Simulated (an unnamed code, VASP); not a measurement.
## Si3As in VASP and in the unnamed code

```xyz
4
Lattice="2.9551 0.0000 0.0000 -1.4775 2.5592 0.0000 0.0000 0.0000 7.4350" Properties=species:S:1:pos:R:3 pbc="T T T"
Si    0.0000    1.7061    3.7175
Si    0.0000    0.0000    5.9728
Si    0.0000    0.0000    1.4623
As    0.0000    1.7061    0.0000
```

Change from the starting cell: species swapped into the Tc3N type (P-6m2, No. 187).

Alike in both runs: task relaxation of cell and atoms; functional PBE; k mesh 6 × 6 × 4; occupations gaussian, width 0.1 eV; no spin polarisation.

|  | VASP | unnamed code |
| --- | --- | --- |
| version | VASP 6.6.1 | unnamed code |
| potentials or method | VASP PAW PBE potentials, release 64 (Si, As), cutoff 600 eV | scalar-relativistic, plane waves, PAW |
| valence electrons in the cell | 17 | 27 |

The unnamed code gave:

- gap on the k mesh at the Fermi level, each at its own relaxed structure (eV): none
- relaxed volume (Å³/atom): 17.24
- relaxed length of the cell vector where the two differ most in proportion (Å): 6.532

Which values does VASP return?

gap on the k mesh at the Fermi level, each at its own relaxed structure (eV): none; relaxed volume (Å³/atom): 16.47; relaxed length of the cell vector where the two differ most in proportion (Å): 7.938.

A gap of «none» marks a metal or a gap that the smearing closes. One of these differences is far larger than is usual between the two programs; its cause wasn't traced. VASP's potentials hold 17 valence electrons a cell and the unnamed code's 27, so a difference there can come from the potentials and not from the codes.

The k mesh is coarse, so the values compare programs but aren't converged. Noted on VASP's run: the volume moved by over 15 %.

How long it took:

- unnamed code: 12 s of wall time on 1 thread of an AMD EPYC 9R45 (Zen 5), started by `dft run input.yaml --threads 1 --pin off --max-ram 2560MiB --backend cpu --events-out ev --progress --plain --runs-dir out`.

Each time is that of a single run on a shared host, so it is rough. The unnamed code's time covers its whole relaxation, of 12 steps. The unnamed code was a development build.
